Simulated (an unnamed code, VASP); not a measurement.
**LaScP2 in VASP and in the unnamed code**

INCAR

```
SYSTEM = LaScP2
  ALGO = Normal
  EDIFF = 1E-6
  ENCUT = 520
  GGA = PE
  ISIF = 2
  ISMEAR = -1
  LASPH = .True.
  LCHARG = .False.
  LREAL = .False.
  LWAVE = .False.
  NBANDS = 24
  NELM = 100
  PREC = Accurate
  SIGMA = 0.02
```

KPOINTS

```
k-points
0
Gamma
  6 6 6
  0 0 0
```

Contents of POSCAR:

```
LaScP2
1.0
    2.0197128741      1.1660817715      6.5536691555
   -2.0197128741      1.1660817715      6.5536691555
    0.0000000000     -2.3321635431      6.5536691555
Sc La P
1 1 2
Direct
    1.0000000000      0.0000000000      0.0000000000
    0.5000000000      0.5000000000      0.5000000000
    0.2598098302      0.2598098302      0.2598098302
    0.7401901698      0.7401901698      0.7401901698
```

Input for the unnamed code:

```yaml
crystal:
  lattice:
    - [2.0197128741, 1.1660817715, 6.5536691555]
    - [-2.0197128741, 1.1660817715, 6.5536691555]
    - [0.0, -2.3321635431, 6.5536691555]
  atoms:
    - { symbol: Sc, position: [1.0, 0.0, 0.0] }
    - { symbol: La, position: [0.5, 0.5, 0.5] }
    - { symbol: P, position: [0.2598098302, 0.2598098302, 0.2598098302] }
    - { symbol: P, position: [0.7401901698, 0.7401901698, 0.7401901698] }
kpoints:
  mp_grid: { grid: [6, 6, 6] }
hamiltonian:
  xc: pbe
scf:
  occupations: { method: fermi_dirac, width: 0.02 }
  n_extra_bands: 5
output:
  forces: true
  stress: true
  eigenvalues: true
```

Alike in both runs: task single point; functional PBE; k mesh 6 × 6 × 6; occupations fermi-dirac, width 0.02 eV; no spin polarisation.

|  | VASP | unnamed code |
| --- | --- | --- |
| version | VASP 6.6.1 | unnamed code |
| potentials or method | VASP PAW PBE potentials, release 64 (Sc_sv, La, P) | plane waves, PAW |
| plane-wave cutoff (eV) | 520 | 420 |
| valence electrons in the cell | 32 | 32 |

```tsv
	VASP	unnamed code	unnamed code less VASP
pressure (GPa)	-0.6	-0.5	+0.03
traceless stress, the component that is largest in VASP (GPa)	-0.12	-0.11	+0.011
rms of the force components (eV/Å)	0.005	0.003	-0.0023
```

Atom by atom the forces differ by 0.008 eV/Å (rms over components).

Spin-orbit coupling is off throughout.

Run times:

- unnamed code: 1.7 s of wall time on 4 threads (processor not recorded), started by `dft run input.yaml --threads 4 --pin off --max-ram 3686MiB --backend cpu --events-out ev --progress --plain --runs-dir out`.

Each time is that of a single run on a shared host, so it is rough. A time includes anything else that the run computed. The unnamed code was a development build.
